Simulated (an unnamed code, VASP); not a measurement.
Two plane-wave programs on Cu

```
CELL_PARAMETERS angstrom
-1.44525 1.44525 1.37460
1.44525 -1.44525 1.37460
1.44525 1.44525 -1.37460
ATOMIC_POSITIONS crystal
Cu 0.00000 0.00000 0.00000
```

Alike in both runs: task single point; functional LDA; k mesh 22 × 22 × 22; occupations gaussian, width 0.15 eV; no spin polarisation.

```csv
,VASP,unnamed code
version,VASP 6.6.1,unnamed code
potentials or method,"VASP PAW LDA potentials, release 64 (Cu_sv_GW)","scalar-relativistic, plane waves, PAW"
plane-wave cutoff (eV),820,520
valence electrons in the cell,19,19
```

The unnamed code gave:

* gap on the k mesh at the Fermi level (eV): none
* pressure (GPa): -8.2
* traceless stress, the component that is largest in VASP (GPa): -0.29

Question: What did VASP give for the same quantities?

Answer: gap on the k mesh at the Fermi level (eV): none; pressure (GPa): -8.7; traceless stress, the component that is largest in VASP (GPa): -0.28.

The unnamed code warns that its potentials were made for another functional, while VASP's fit it. LDA's correlation is that of Perdew and Zunger in VASP and of Perdew and Wang (1992) in the unnamed code. A gap of «none» marks a metal or a gap that the smearing closes.

How long it took:

|  | VASP | unnamed code |
| --- | --- | --- |
| wall time | not given | 3.4 s |
| run on | 1 core | 1 thread |
| processor | AMD EPYC 9R45 (Zen 5) | AMD EPYC 9R45 (Zen 5) |
| launch command | `mpirun -np 1 vasp_std > vasp.out` | `dft run input.yaml --threads 1 --pin off --max-ram 2048MiB --backend cpu --events-out ev --progress --plain --runs-dir out` |

Each time is that of a single run on a shared host, so it is rough. A time includes anything else that the run computed. The unnamed code was a development build.
